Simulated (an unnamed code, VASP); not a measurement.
# One calculation of ScB3S, two programs

INCAR

```
ALGO = Normal ; EDIFF = 1E-6
EDIFFG = -0.04 ; ENCUT = 600
GGA = PE ; IBRION = 2
ISIF = 3 ; ISMEAR = 0
LASPH = True ; LCHARG = False
LREAL = False ; LWAVE = False
NELM = 100 ; NSW = 90
PREC = Accurate ; SIGMA = 0.1
```

File KPOINTS:

```
k-points
0
Gamma
  6 6 4
```

File POSCAR:

```
ScB3S
1.0
    3.0299747700      0.0000000000      0.0000000000
    0.0000000000      3.0299747700      0.0000000000
    0.0000000000      0.0000000000      4.3185651300
Sc B S
1 3 1
Direct
    0.5000000000      0.5000000000      0.5000000000
    0.0000000000      0.0000000000      0.1763303900
    0.0000000000      0.0000000000      0.8236696100
    0.5000000000      0.5000000000      0.0000000000
    0.0000000000      0.0000000000      0.0000000000
```

Input for the unnamed code:

```yaml
crystal:
  lattice:
    - [3.02997477, 0.0, 0.0]
    - [0.0, 3.02997477, 0.0]
    - [0.0, 0.0, 4.31856513]
  atoms:
    - { symbol: Sc, position: [0.5, 0.5, 0.5] }
    - { symbol: B, position: [0.0, 0.0, 0.17633039] }
    - { symbol: B, position: [0.0, 0.0, 0.82366961] }
    - { symbol: B, position: [0.5, 0.5, 0.0] }
    - { symbol: S, position: [0.0, 0.0, 0.0] }
basis:
  ecutwfc: 420
kpoints:
  mp_grid: { grid: [6, 6, 4] }
hamiltonian:
  xc: pbe
scf:
  occupations: { method: gaussian, width: 0.1 }
  lower_state_search: "off"
output:
  forces: true
  stress: true
  eigenvalues: true
relax:
  adjacent_minimum: "off"
  f_tol: 0.04
  max_steps: 70
  cell: { stress_tol: 0.4 }
```

Alike in both runs: task relaxation of cell and atoms; functional PBE; k mesh 6 × 6 × 4; occupations gaussian, width 0.1 eV; no spin polarisation.

|  | VASP | unnamed code |
| --- | --- | --- |
| version | VASP 6.6.1 | unnamed code |
| potentials or method | VASP PAW PBE potentials, release 64 (Sc_sv, B, S), cutoff 600 eV | scalar-relativistic, plane waves, PAW |
| valence electrons in the cell | 26 | 26 |

The unnamed code gave:

| Item | Value |
| --- | --- |
| gap on the k mesh at the Fermi level, each at its own relaxed structure (eV) | none |
| relaxed volume (Å³/atom) | 11.97 |
| relaxed cell length with the largest relative difference (Å) | 5.575 |

**Question.** Which values does VASP return?

**Answer.** gap on the k mesh at the Fermi level, each at its own relaxed structure (eV): none; relaxed volume (Å³/atom): 11.53; relaxed cell length with the largest relative difference (Å): 6.760.

A gap of «none» marks a metal or a gap that the smearing closes. One of these differences is far larger than is usual between the two programs; its cause wasn't traced.

The k mesh is coarse, so the values compare programs but aren't converged. Noted on VASP's run: the volume moved by over 15 %.

Time and hardware:

|  | unnamed code | VASP |
| --- | --- | --- |
| wall time | 36 s | not given |
| run on | 1 thread | 1 core |
| processor | Arm Neoverse V1 | Intel Xeon Platinum 8259CL (Skylake/Cascade Lake) |
| launch command | `dft run input.yaml --threads 1 --pin off --max-ram 2048MiB --backend cpu --events-out ev --progress --plain --runs-dir out` | `mpirun -np 1 vasp_std > vasp.out` |

Each time is that of a single run on a shared host, so it is rough. The unnamed code's time covers its whole relaxation, of 15 steps. The unnamed code was a development build.
